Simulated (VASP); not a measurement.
# Si12N16O (a cell with a defect) (O interstitial hop between voids) in VASP: a series of runs

Runs on Si12N16O (a cell with a defect) (O interstitial hop between voids). Level: PBE. Tasks: single point.

Program: VASP 6.6.1. These are calculated values, not measurements. Logs are shortened: lines on timing, memory, paths and dates and some standing lists are left out, and cuts for length are marked.

### 1 The cell of the first run

The cell holds a defect, 29 atoms: a = 7.663 Å, b = 7.663 Å, c = 5.852 Å, α = 90.00°, β = 90.00°, γ = 120.00°.

### 2 Single point, PBE

The input, INCAR:

```
SYSTEM = Si12N16O
ALGO     = Normal         ! electronic algorithm
EDIFF    = 1E-6           ! SCF threshold, eV
ENCUT    = 520            ! plane-wave cutoff, eV
GGA      = PE             ! functional
GGA_COMPAT= .FALSE.      
ISIF     = 2              ! what is computed and relaxed
ISMEAR   = -1             ! smearing method
LASPH    = .TRUE.         ! aspherical terms in the spheres
LCHARG   = .FALSE.        ! write CHGCAR
LREAL    = .FALSE.        ! projectors in reciprocal space
LWAVE    = .FALSE.        ! write WAVECAR
NBANDS   = 87             ! bands
NELM     = 120            ! most SCF steps
PREC     = Accurate       ! precision mode
SIGMA    = 0.01           ! smearing width, eV
```

The input, KPOINTS:

```
k-points
0
G
  1 1 1
  0 0 0
```

The input, POSCAR:

```
Si12N16O
1.0
    7.6633883300      0.0000000000      0.0000000000
   -3.8316941700      6.6366889800      0.0000000000
    0.0000000000      0.0000000000      5.8522780000
Si N O
12 16 1
Direct
    0.2316667179      0.8245491112      0.3798525976
    0.4047337524      0.2267526781      0.1311361149
    0.8275934719      0.5968634378      0.1301459022
    0.1844248535      0.4095985224      0.3822969449
    0.5963215003      0.7667214804      0.3779130110
    0.7818808111      0.1888708366      0.1505405246
    0.2318169381      0.8215116026      0.8791282642
    0.4087136414      0.2287375534      0.6307367832
    0.8240160002      0.5883652243      0.6266932295
    0.1862295895      0.4116768178      0.8814408680
    0.6088183043      0.7659400667      0.8727633923
    0.7849988060      0.1829633728      0.6311976294
    0.3379795665      0.6705578660      0.3755342791
    0.6681701394      0.3344080168      0.1362554889
    0.9691312912      0.6718167769      0.3796224308
    0.2989512016      0.9647578814      0.1284069212
    0.6703805416      0.7003294887      0.1304972183
    0.3254309911      0.2874571953      0.3811356877
    0.0420719603      0.3358534665      0.1321929683
    0.7179563571      0.0339093787      0.3888145778
    0.3453563056      0.6726905560      0.8802949894
    0.6698907630      0.3278419414      0.6282157136
    0.9669479921      0.6658180025      0.8780428749
    0.2999494734      0.9650123758      0.6310887829
    0.6458546896      0.6678075488      0.6188233027
    0.3367852219      0.2981592185      0.8811901964
    0.0443750112      0.3483004864      0.6324364632
    0.7101788249      0.0498970196      0.8922783572
   -0.1390188117     -0.0153650413     -0.1672449600
```

Potentials or basis: VASP PAW PBE potentials, release 64 (Si, N, O).

Started as:

```console
$ cat potpaw_PBE.64/Si/POTCAR potpaw_PBE.64/N/POTCAR potpaw_PBE.64/O/POTCAR > POTCAR
$ mpirun -np 1 vasp_gam > vasp.out
```

OUTCAR:

```text
SYSTEM = Si12N16O
   EDIFF = 1E-6
   ENCUT = 520
   GGA = PE
   ISIF = 2
   ISMEAR = -1
   LASPH = .TRUE.
   LREAL = .FALSE.
   NELM = 120
   PREC = Accurate

 ion  position               nearest neighbor table
   1  0.232  0.825  0.380-  13 1.74  24 1.74  16 1.74  15 1.75   7 2.92   7 2.93   4 3.02   5 3.04
                             2 3.05   3 3.06   8 3.06   9 3.08
   2  0.405  0.227  0.131-  26 1.73  18 1.73  16 1.75  14 1.76   8 2.92   8 2.93   6 3.05   1 3.05
                            10 3.05   4 3.06   3 3.06   7 3.08
   3  0.828  0.597  0.130-  15 1.74  23 1.74  17 1.74  14 1.76   9 2.91   9 2.95   6 2.97  11 2.99
                             5 3.04   2 3.06   1 3.06   7 3.06
   4  0.184  0.410  0.382-  27 1.74  13 1.74  19 1.74  18 1.75  10 2.92  10 2.93   5 2.97   6 3.00
                             1 3.02  12 3.03   2 3.06   8 3.06
   5  0.596  0.767  0.378-  17 1.72  25 1.73  13 1.73  20 1.78  11 2.90  11 2.96   4 2.97   1 3.04
                             3 3.04   9 3.07   6 3.11  12 3.14
   6  0.782  0.189  0.151-  14 1.73  19 1.73  20 1.74  28 1.77  12 2.81   3 2.97   4 3.00  12 3.04
                             2 3.05   5 3.11  10 3.12
   7  0.232  0.822  0.879-  24 1.74  16 1.74  21 1.75  23 1.77   1 2.92   1 2.93  10 2.98   3 3.06
                             8 3.08   2 3.08   9 3.09  11 3.12
   8  0.409  0.229  0.631-  26 1.74  18 1.74  22 1.75  24 1.76   2 2.92   2 2.93   9 2.99   4 3.06
                             1 3.06  10 3.07  12 3.07   7 3.08
   9  0.824  0.588  0.627-  22 1.74  15 1.74  23 1.75  25 1.75   3 2.91   3 2.95  12 2.97  11 2.98
                             8 2.99   5 3.07   1 3.08   7 3.09
  10  0.186  0.412  0.881-  27 1.74  21 1.75  19 1.75  26 1.76   4 2.92   4 2.93   7 2.98  11 3.01
                            12 3.05   2 3.05   8 3.07   6 3.12
  11  0.609  0.766  0.873-  17 1.73  25 1.75  21 1.77  29 1.83  28 1.91   5 2.90   5 2.96   9 2.98
                             3 2.99  10 3.01  12 3.12   7 3.12
  12  0.785  0.183  0.631-  22 1.73  20 1.73  27 1.74  28 1.77  29 2.22   6 2.81   9 2.97   4 3.03
                             6 3.04  10 3.05   8 3.07  11 3.12   5 3.14
  13  0.338  0.671  0.376-   5 1.73   1 1.74   4 1.74
  14  0.668  0.334  0.136-   6 1.73   3 1.76   2 1.76
  15  0.969  0.672  0.380-   3 1.74   9 1.74   1 1.75
  16  0.299  0.965  0.128-   1 1.74   7 1.74   2 1.75
  17  0.670  0.700  0.130-   5 1.72  11 1.73   3 1.74
  18  0.325  0.287  0.381-   2 1.73   8 1.74   4 1.75
  19  0.042  0.336  0.132-   6 1.73   4 1.74  10 1.75
  20  0.718  0.034  0.389-  12 1.73   6 1.74   5 1.78
  21  0.345  0.673  0.880-  10 1.75   7 1.75  11 1.77
  22  0.670  0.328  0.628-  12 1.73   9 1.74   8 1.75
  23  0.967  0.666  0.878-   3 1.74   9 1.75   7 1.77
  24  0.300  0.965  0.631-   7 1.74   1 1.74   8 1.76
  25  0.646  0.668  0.619-   5 1.73   9 1.75  11 1.75
  26  0.337  0.298  0.881-   2 1.73   8 1.74  10 1.76
  27  0.044  0.348  0.632-   4 1.74  10 1.74  12 1.74
  28  0.710  0.050  0.892-  29 1.51  12 1.77   6 1.77  11 1.91
  29  0.861  0.985  0.833-  28 1.51  11 1.83  12 2.22

  LATTYP: Found a hexagonal cell.
 ALAT       =     7.6633883300
 C/A-ratio  =     0.7636671597

  Lattice vectors:

 A1 = (   7.6633883300,   0.0000000000,   0.0000000000)
 A2 = (  -3.8316941700,   6.6366889800,   0.0000000000)
 A3 = (   0.0000000000,   0.0000000000,   5.8522780000)

Analysis of symmetry for initial positions (statically):
=====================================================================
 Subroutine PRICEL returns:
 Original cell was already a primitive cell.

 Routine SETGRP: Setting up the symmetry group for a
 hexagonal supercell.

 Subroutine GETGRP returns: Found  1 space group operations
 (whereof  1 operations were pure point group operations)
 out of a pool of 24 trial point group operations.

The static configuration has the point symmetry C_1 .

Analysis of symmetry for dynamics (positions and initial velocities):
=====================================================================
 Subroutine PRICEL returns:
 Original cell was already a primitive cell.

 Routine SETGRP: Setting up the symmetry group for a
 hexagonal supercell.

 Subroutine GETGRP returns: Found  1 space group operations
 (whereof  1 operations were pure point group operations)
 out of a pool of 24 trial point group operations.

The dynamic configuration has the point symmetry C_1 .

 Subroutine INISYM returns: Found  1 space group operations
 (whereof  1 operations are pure point group operations),
 and found     1 'primitive' translations

----------------------------------------------------------------------------------------

                                     Primitive cell

  volume of cell :     297.6441

  direct lattice vectors                    reciprocal lattice vectors
     7.663388330  0.000000000  0.000000000     0.130490582  0.075338772  0.000000000
    -3.831694170  6.636688980  0.000000000     0.000000000  0.150677545  0.000000000
     0.000000000  0.000000000  5.852278000     0.000000000  0.000000000  0.170873632

  length of vectors
     7.663388330  7.663388339  5.852278000     0.150677545  0.150677545  0.170873632

  position of ions in fractional coordinates (direct lattice)
     0.231666718  0.824549111  0.379852598
     0.404733752  0.226752678  0.131136115
     0.827593472  0.596863438  0.130145902
     0.184424853  0.409598522  0.382296945
     0.596321500  0.766721480  0.377913011
     0.781880811  0.188870837  0.150540525
[... 21 lines left out ...]
     0.710178825  0.049897020  0.892278357
     0.860981188  0.984634959  0.832755040

  ion indices of the primitive-cell ions
   primitive index   ion index
                 1           1
                 2           2
                 3           3
                 4           4
                 5           5
                 6           6
[... 21 lines left out ...]
                28          28
                29          29

----------------------------------------------------------------------------------------

 KPOINTS: k-points

Automatic generation of k-mesh.
 Grid dimensions read from file:
 generate k-points for:    1    1    1

 Generating k-lattice:

  Cartesian coordinates                     Fractional coordinates (reciprocal lattice)
     0.130490582  0.075338772  0.000000000     1.000000000  0.000000000  0.000000000
     0.000000000  0.150677545  0.000000000     0.000000000  1.000000000  0.000000000
     0.000000000  0.000000000  0.170873632     0.000000000  0.000000000  1.000000000

  Length of vectors
     0.150677545  0.150677545  0.170873632

  Shift w.r.t. Gamma in fractional coordinates (k-lattice)
     0.000000000  0.000000000  0.000000000

 Subroutine IBZKPT returns following result:
 ===========================================

 Found      1 irreducible k-points:

 Following reciprocal coordinates:
            Coordinates               Weight
  0.000000  0.000000  0.000000      1.000000
   k-points           NKPTS =      1   k-points in BZ     NKDIM =      1   number of bands    NBANDS=     87
   number of dos      NEDOS =    301   number of ions     NIONS =     29
   total plane-waves  NPLWV = 172800
   dimension x,y,z NGX =    60 NGY =   60 NGZ =   48
   dimension x,y,z NGXF=   120 NGYF=  120 NGZF=   96
   ions per type =              12  16   1
   NGX,Y,Z   is equivalent  to a cutoff of  13.02, 13.02, 13.64 a.u.
   NGXF,Y,Z  is equivalent  to a cutoff of  26.03, 26.03, 27.27 a.u.
 SYSTEM =  Si12N16O
   PREC   = accura    normal or accurate (medium, high low for compatibility)
   ISTART =      0    job   : 0-new  1-cont  2-samecut
   ICHARG =      2    charge: 1-file 2-atom 10-const
   ISPIN  =      1    spin polarized calculation?
   LNONCOLLINEAR =      F non collinear calculations
   LSORBIT =      F    spin-orbit coupling
   LASPH  =      T    aspherical Exc in radial PAW
   ENCUT  =  520.0 eV  38.22 Ry    6.18 a.u.  14.25 14.25 10.88*2*pi/ulx,y,z
   NELM   =    120;   NELMIN=  2; NELMDL= -5     # of ELM steps
   EDIFF  = 0.1E-05   stopping-criterion for ELM
   LREAL  =      F    real-space projection
   EDIFFG = 0.1E-04   stopping-criterion for IOM
   NSW    =      0    number of steps for IOM
   IBRION =     -1    ionic relax: 0-MD 1-quasi-New 2-CG
   NFREE  =      0    steps in history (QN), initial steepest desc. (CG)
   ISIF   =      2    stress and relaxation
   ISYM   =      2    0-nonsym 1-usesym 2-fastsym
   POTIM  = 0.5000    time-step for ionic-motion
   TEBEG  =    0.0;   TEEND  =   0.0 temperature during run
   PSTRESS=    0.0 pullay stress
   NELECT =     134.0000    total number of electrons
   NUPDOWN=      -1.0000    fix difference up-down
   EMIN   =  10.00;   EMAX   =-10.00  energy-range for DOS
   EFERMI =   0.00;   METHOD = LEGACY
   ISMEAR =    -1;   SIGMA  =   0.01  broadening in eV -4-tet -1-fermi 0-gaus
   EFERMI_NEDOS =   21; number of points for ismear=-14 and -15
   IALGO  =     38    algorithm
   IMIX   =      4    mixing-type and parameters
     AMIX     =   0.40;   BMIX     =  1.00
     AMIX_MAG =   1.60;   BMIX_MAG =  1.00
  volume/ion in A,a.u.               =      10.26        69.26
  Fermi-wavevector in a.u.,A,eV,Ry     =   1.254712  2.371062 21.419678  1.574302
  Thomas-Fermi vector in A             =   2.388504
   LORBIT       =      0    0 simple, 1 ext, 2 COOP (PROOUT), +10 PAW based schemes
   GGA     = PE    functional components
[... 5 lines left out ...]
 non-spin polarized calculation
  energy-cutoff  :      520.00
  volume of cell :      297.64
 maximum number of plane-waves:      3980
 NGX is ok and might be reduce to    60
   NGX = 29   NGY = 29   NGZ = 21

 number of electron     134.0000003 magnetization

 Free energy of the ion-electron system (eV)
  ---------------------------------------------------
  ext. energy  EPLUGINS =         0.00000000
  ---------------------------------------------------
  free energy    TOTEN  =      -228.25503083 eV

  energy without entropy =     -228.25503083  energy(sigma->0) =     -228.25503083

 E-fermi :   7.1019     XC(G=0): -10.8699

 val. band max:        6.7928590008   @ k =   0.0000   0.0000   0.0000
 cond. band min:      10.4259565175   @ k =   0.0000   0.0000   0.0000
 fundamental gap:      3.6330975167
 Fermi energy:         7.1019059207

 k-point     1 :       0.0000    0.0000    0.0000
  band No.  band energies     occupation
      1     -14.6747      2.00000
      2     -11.1096      2.00000
      3      -9.9238      2.00000
      4      -9.6370      2.00000
      5      -9.2674      2.00000
      6      -9.1523      2.00000
[... 71 lines left out ...]
     78      12.2100      0.00000
     79      12.8802      0.00000
 [bands above 79 left out]

------------------------ aborting loop because EDIFF is reached ----------------------------------------

  FORCE on cell =-STRESS in cart. coord.  units (eV):
  Direction    XX          YY          ZZ          XY          YZ          ZX
  --------------------------------------------------------------------------------------
  -------------------------------------------------------------------------------------
  Total       -8.6866336     -2.5887525     25.8699888     -2.4781094      1.8568786      0.5998432
  in kB      -46.7589598    -13.9349002    139.2546086    -13.3393234      9.9953231      3.2288739
  external PRESSURE =      26.1869162 kB  Pullay stress =       0.0000000 kB

 VOLUME and BASIS-vectors are now :
 -----------------------------------------------------------------------------
  energy-cutoff  :      520.00
  volume of cell :      297.64
      direct lattice vectors                 reciprocal lattice vectors
     7.663388330  0.000000000  0.000000000     0.130490582  0.075338772  0.000000000
    -3.831694170  6.636688980  0.000000000     0.000000000  0.150677545  0.000000000
     0.000000000  0.000000000  5.852278000     0.000000000  0.000000000  0.170873632

 POSITION                                       TOTAL-FORCE (eV/Angst)
 -----------------------------------------------------------------------------------
     -1.38407      5.47228      2.22300        -0.007708      0.004610      0.003539
      2.23279      1.50489      0.76745        -0.003486     -0.004120     -0.001856
      4.05517      3.96120      0.76165        -0.005197      0.003480      0.005281
     -0.15614      2.71838      2.23731        -0.003825     -0.015061      0.004243
      1.63200      5.08849      2.21165        -0.004474     -0.011272     -0.000386
      5.26816      1.25348      0.88101         0.007418      0.016551     -0.013842
[... 21 lines left out ...]
      5.25119      0.33115      5.22186        -0.127406      0.099466      0.014837
      2.82521      6.53472      4.87351         0.214719     -0.159816      0.038707
 -----------------------------------------------------------------------------------
    total drift:                                0.001094     -0.000033     -0.000470

  FREE ENERGIE OF THE ION-ELECTRON SYSTEM (eV)
  ---------------------------------------------------
  free  energy   TOTEN  =      -228.2550308292 eV

  energy  without entropy=     -228.2550308292  energy(sigma->0) =     -228.25503083
```

Wall time 56 s (1 thread of Intel Xeon 6975P-C, shared host); peak memory 0.4 GiB.

Results:

| Item | Value |
| --- | --- |
| Free energy | -228.2550 eV |
| Pressure | 2.6 GPa |
| Largest force | 0.270 eV/Å |
| Band gap on the k mesh | 3.63 eV |

Forces on the atoms (eV/Å):
```
Si  -0.008  0.005  0.004
Si  -0.003 -0.004 -0.002
Si  -0.005  0.003  0.005
Si  -0.004 -0.015  0.004
Si  -0.004 -0.011  0.000
Si   0.007  0.017 -0.014
Si   0.008  0.010 -0.005
Si  -0.021 -0.003 -0.002
Si  -0.006  0.013 -0.014
Si   0.007  0.008  0.009
Si  -0.001 -0.004  0.005
Si  -0.034  0.021 -0.016
N   -0.007 -0.005  0.014
N   -0.001  0.007 -0.003
N    0.002 -0.003 -0.001
N    0.001  0.005  0.001
N   -0.005 -0.012  0.000
N   -0.006 -0.001 -0.001
N   -0.001  0.016  0.006
N   -0.014  0.004 -0.001
N    0.024  0.019 -0.011
N   -0.029  0.027 -0.014
N    0.001  0.003 -0.007
N   -0.001  0.004 -0.004
N    0.005  0.000 -0.025
N   -0.003  0.003  0.004
N    0.012 -0.046  0.014
N   -0.127  0.099  0.015
O    0.215 -0.160  0.039
```

Stress tensor (GPa, compression positive):
```
-4.68 -1.33  0.32
-1.33 -1.39  1.00
 0.32  1.00 13.93
```

Caveat: the k points lie up to 1.07 Å⁻¹ apart.

### 3 Single point, PBE

The input, INCAR:

```
SYSTEM = Si12N16O
PREC = Accurate ; ENCUT = 520
EDIFF = 1E-6 ; ISMEAR = -1
SIGMA = 0.01 ; LREAL = .False.
LASPH = .True. ; NELM = 120
ALGO = Normal ; ISIF = 2
LWAVE = .False. ; LCHARG = .False.
GGA = PE ; NBANDS = 87
GGA_COMPAT = .False.
```

The input, KPOINTS:

```
regular mesh
0
Gamma
  1 1 1
  0 0 0
```

The input, POSCAR:

```
Si12N16O
1.0
    7.6633883300      0.0000000000      0.0000000000
   -3.8316941700      6.6366889800      0.0000000000
    0.0000000000      0.0000000000      5.8522780000
Si N O
12 16 1
Direct
    0.2310693518      0.8239786461      0.3792687224
    0.4043510494      0.2267141047      0.1304657776
    0.8278126191      0.5967502789      0.1295753551
    0.1853573303      0.4116905295      0.3791851652
    0.5990861011      0.7685588424      0.3780018653
    0.7786046789      0.1858577378      0.1531420756
    0.2286319098      0.8206727807      0.8787326918
    0.4120123067      0.2283546818      0.6303454826
    0.8235968091      0.5856245504      0.6284862066
    0.1813340150      0.4067266084      0.8783514727
    0.5939782088      0.7592956390      0.8764962977
    0.7922219698      0.1756329103      0.6359250193
    0.3409702438      0.6724809635      0.3710915647
    0.6676379311      0.3342930498      0.1373243035
    0.9679966926      0.6729614742      0.3797247841
    0.2979948983      0.9648172484      0.1276190229
    0.6767682618      0.7071817007      0.1269239089
    0.3280368220      0.2898834051      0.3813685884
    0.0392824741      0.3316099348      0.1303225855
    0.7195267829      0.0329914511      0.3897143984
    0.3370286525      0.6675351238      0.8824902030
    0.6729234693      0.3237985095      0.6305072999
    0.9659880493      0.6652513043      0.8786976627
    0.2989732653      0.9637967094      0.6306791988
    0.6494869947      0.6737883926      0.6242651152
    0.3370682166      0.2982969378      0.8794903455
    0.0478428144      0.3625200770      0.6269688487
    0.6970872988      0.0330119433      0.9001660550
   -0.1248184742      0.0215916401     -0.1963495241
```

Potentials or basis: VASP PAW PBE potentials, release 64 (Si, N, O).

Started as:

```console
$ cat potpaw_PBE.64/Si/POTCAR potpaw_PBE.64/N/POTCAR potpaw_PBE.64/O/POTCAR > POTCAR
$ mpirun -np 1 vasp_gam > vasp.out
```

Run time: 58 s. Hardware: 1 thread of Intel Xeon 6975P-C, shared host; peak memory 0.4 GiB.

The run converged. Its results:

| Quantity | Value |
| --- | --- |
| Free energy | -228.1618 eV |
| Pressure | 2.4 GPa |
| Largest force | 0.201 eV/Å |
| Band gap on the k mesh | 3.48 eV |

Forces in eV/Å, atoms in the order of the input:
```
Si  -0.001  0.003 -0.001
Si  -0.004  0.004 -0.001
Si  -0.011  0.008  0.005
Si   0.006  0.004  0.005
Si   0.010  0.001 -0.008
Si  -0.001 -0.009 -0.006
Si   0.010  0.001  0.001
Si  -0.010 -0.001 -0.002
Si  -0.005  0.003 -0.009
Si   0.004  0.018 -0.008
Si   0.011 -0.016  0.017
Si  -0.022  0.037 -0.016
N   -0.002 -0.012 -0.002
N    0.002  0.005  0.004
N   -0.004 -0.008 -0.001
N   -0.003 -0.002  0.000
N   -0.002 -0.014  0.006
N   -0.001  0.005  0.001
N   -0.001 -0.006 -0.003
N   -0.001 -0.007 -0.015
N   -0.019 -0.015  0.003
N    0.000  0.008 -0.001
N   -0.003  0.000  0.003
N   -0.004 -0.003 -0.001
N    0.011 -0.002 -0.011
N   -0.007 -0.004  0.002
N    0.013 -0.010  0.006
N   -0.159  0.025  0.085
O    0.193 -0.012 -0.053
```

Stress tensor (GPa, compression positive):
```
-5.28  1.05 -0.22
 1.05 -1.45  0.61
-0.22  0.61 13.79
```

Levels at points of the mesh, in eV from the valence-band top:
```tsv
k point	band 64	band 65	band 66	band 67	band 68	band 69	band 70	band 71
(0.00, 0.00, 0.00)	-0.75	-0.44	-0.25	0.00	3.48	4.30	4.43	4.55
```

Caveat: the k points lie up to 1.07 Å⁻¹ apart.
